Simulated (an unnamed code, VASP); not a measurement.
MgSc2C2 in VASP and in the unnamed code

```
CELL_PARAMETERS angstrom
-2.15617 2.15617 5.58399
2.15617 -2.15617 5.58399
2.15617 2.15617 -5.58399
ATOMIC_POSITIONS crystal
Mg 0.00000 0.00000 0.00000
Sc 0.75000 0.25000 0.50000
Sc 0.25000 0.75000 0.50000
C 0.81446 0.81446 0.00000
C 0.18554 0.18554 0.00000
```

Change from the starting cell: species swapped into the BaZn2P2 type (I4/mmm, No. 139).

Alike in both runs: functional PBE; k mesh 10 × 10 × 10; occupations gaussian, width 0.02 eV; no spin polarisation.

The unnamed code relaxed the structure, and its values are those at the end. VASP's run is a single point on that final structure, the one shown.

|  | VASP | unnamed code |
| --- | --- | --- |
| version | VASP 6.6.1 | unnamed code |
| potentials or method | VASP PAW PBE potentials, release 64 (Mg, Sc_sv, C) | scalar-relativistic, plane waves, PAW |
| plane-wave cutoff (eV) | 520 | 420 |
| valence electrons in the cell | 32 | 40 |

```tsv
	VASP	unnamed code	unnamed code less VASP
gap on the k mesh at the Fermi level (eV)	1.15	1.16	+0.005
least direct gap on the mesh (eV)	1.33	1.34	+0.005
pressure (GPa)	0.3	0.0	-0.24
rms of the force components (eV/Å)	0.010	0.001	-0.0085
```

VASP's potentials hold 32 valence electrons a cell and the unnamed code's 40, so a difference there can come from the potentials and not from the codes.

Run times:

- unnamed code: 68 s of wall time on 1 thread of an Arm Neoverse N1, started by `dft run input.yaml --threads 1 --pin off --max-ram 2560MiB --backend cpu --events-out ev --progress --plain --runs-dir out`.

Each time is that of a single run on a host shared with other jobs, which can slow it. The unnamed code's time covers its whole relaxation, of 2 steps. The unnamed code was a development build.
